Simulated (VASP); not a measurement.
Set up this calculation in VASP 6.6.1, as the native input.

* Task: relaxation of cell and atoms
* Functional: r2SCAN
* Potentials or basis: VASP PAW PBE potentials, release 64 (Te, Mo_sv)
* Cutoff: 600 eV
* k mesh: 9 × 9 × 2
* Occupations: gaussian, width 0.02 eV
* Spin: no spin polarisation
* Dipole correction: no
* Further INCAR settings: ALGO = Normal; EDIFF = 1e-06; IBRION = 2; EDIFFG = -0.002; NSW = 100; ISIF = 3

The system is Te2Mo.

```xyz
6
Lattice="3.5182 0.0000 0.0000 -1.7591 3.0469 0.0000 0.0000 0.0000 13.9736" Properties=species:S:1:pos:R:3 pbc="T T T"
Te    0.0000    2.0312    8.6776
Te    1.7591    1.0156    1.6908
Te    0.0000    2.0312   12.2828
Te    1.7591    1.0156    5.2960
Mo    0.0000    2.0312    3.4934
Mo    1.7591    1.0156   10.4802
```

These files were run (other wordings do the same):

POSCAR

```
Te2Mo
1.0
    3.5182000000      0.0000000000      0.0000000000
   -1.7591000000      3.0468505756      0.0000000000
    0.0000000000      0.0000000000     13.9736000000
Te Mo
4 2
Direct
    0.3333333333      0.6666666667      0.6210000000
    0.6666666667      0.3333333333      0.1210000000
    0.3333333333      0.6666666667      0.8790000000
    0.6666666667      0.3333333333      0.3790000000
    0.3333333333      0.6666666667      0.2500000000
    0.6666666667      0.3333333333      0.7500000000
```

INCAR.step1

```
PREC = Accurate
ENCUT = 600
ISMEAR = 0
SIGMA = 0.02
LREAL = False
LASPH = True
NELM = 100
GGA = PE
ALGO = Normal
EDIFF = 1E-4
LWAVE = True
LCHARG = False
```

INCAR.step2

```
PREC = Accurate
ENCUT = 600
EDIFF = 1E-6
ISMEAR = 0
SIGMA = 0.02
LREAL = False
LASPH = True
NELM = 100
ALGO = Normal
ISIF = 3
LWAVE = False
LCHARG = False
METAGGA = R2SCAN
LMIXTAU = True
IBRION = 2
NSW = 100
EDIFFG = -0.002
ISTART = 1
```

KPOINTS

```
regular mesh
0
Gamma
  9 9 2
```

Potentials or basis: VASP PAW PBE potentials, release 64 (Te, Mo_sv).

The run is started by

```console
$ cat potpaw_PBE.64/Te/POTCAR potpaw_PBE.64/Mo_sv/POTCAR > POTCAR
$ cp INCAR.step1 INCAR
$ mpirun -np 1 vasp_std > vasp.out
$ cp INCAR.step2 INCAR
$ mpirun -np 1 vasp_std > vasp.out
```

Results of the run:

```json
{
  "Relaxed volume": "27.01 Å³/atom",
  "Relaxed cell": "a = 3.564 Å, b = 3.564 Å, c = 14.732 Å, α = 90.00°, β = 90.00°, γ = 120.00°",
  "Space group after relaxing (to 0.1 Å)": "P6_3/mmc (No. 194)",
  "Energy gained by relaxing": "13.0 meV/atom",
  "Ionic steps": "27",
  "Pressure after relaxing": "0.0 GPa",
  "Band gap on the k mesh": "1.06 eV (least direct gap 1.06 eV)"
}
```

Caveat: the PAW data sets were made with another functional, which shifts forces and pressure a little; spin-orbit coupling is left out, which moves the levels of the heavy elements.

Run time: 120 min on 1 thread of Intel(R) Xeon(R) Platinum 8559C (Emerald Rapids), with other jobs on the host, peak memory 0.4 GiB.
